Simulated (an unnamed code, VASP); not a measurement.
# Two plane-wave programs on ZnO

The input INCAR:

```
SYSTEM = ZnO
PREC = Accurate ; ENCUT = 1340
EDIFF = 1E-6 ; ISMEAR = 0
SIGMA = 0.05 ; LREAL = .False.
LASPH = .True. ; NELM = 120
ALGO = Normal ; ISIF = 2
LWAVE = .False. ; LCHARG = .False.
NBANDS = 16 ; GGA_COMPAT = .False.
```

File KPOINTS:

```
regular mesh
0
Gamma
  12 12 12
  0 0 0
```

Contents of POSCAR:

```
ZnO
1.0
    0.0000000000      2.1152059500      2.1694420000
    2.1152059500      0.0000000000      2.1694420000
    2.1152059500      2.1152059500      0.0000000000
Zn O
1 1
Direct
    0.0000000000      0.0000000000      0.0000000000
    0.5000000000      0.5000000000      0.5000000000
```

Input for the unnamed code:

```yaml
crystal:
  lattice:
    - [0.0, 2.11520595, 2.169442]
    - [2.11520595, 0.0, 2.169442]
    - [2.11520595, 2.11520595, 0.0]
  atoms:
    - { symbol: Zn, position: [0.0, 0.0, 0.0] }
    - { symbol: O, position: [0.5, 0.5, 0.5] }
basis:
  ecutwfc: 420
kpoints:
  mp_grid: { grid: [12, 12, 12] }
hamiltonian:
  xc: lda
scf:
  occupations: { method: gaussian, width: 0.05 }
output:
  forces: true
  stress: true
  eigenvalues: true
```

Change from the starting cell: strain -0.025 along x and y, +0.000 along z, atoms carried along.

Alike in both runs: task single point; functional LDA; k mesh 12 × 12 × 12; occupations gaussian, width 0.05 eV; no spin polarisation.

|  | VASP | unnamed code |
| --- | --- | --- |
| version | VASP 6.6.1 | unnamed code |
| potentials or method | VASP PAW LDA potentials, release 64 (Zn, O_h) | scalar-relativistic, plane waves, PAW |
| plane-wave cutoff (eV) | 1340 | 420 |
| valence electrons in the cell | 18 | 18 |

VASP gave:

- gap on the k mesh at the Fermi level (eV): 0.85
- least direct gap on the mesh (eV): 2.24
- pressure (GPa): -5.9
- traceless stress, the component that is largest in VASP (GPa): -1.45

Problem. Estimate the unnamed code's values.

Solution. gap on the k mesh at the Fermi level (eV): 0.85; least direct gap on the mesh (eV): 2.25; pressure (GPa): -7.0; traceless stress, the component that is largest in VASP (GPa): -1.30.

LDA's correlation is that of Perdew and Zunger in VASP and of Perdew and Wang (1992) in the unnamed code.
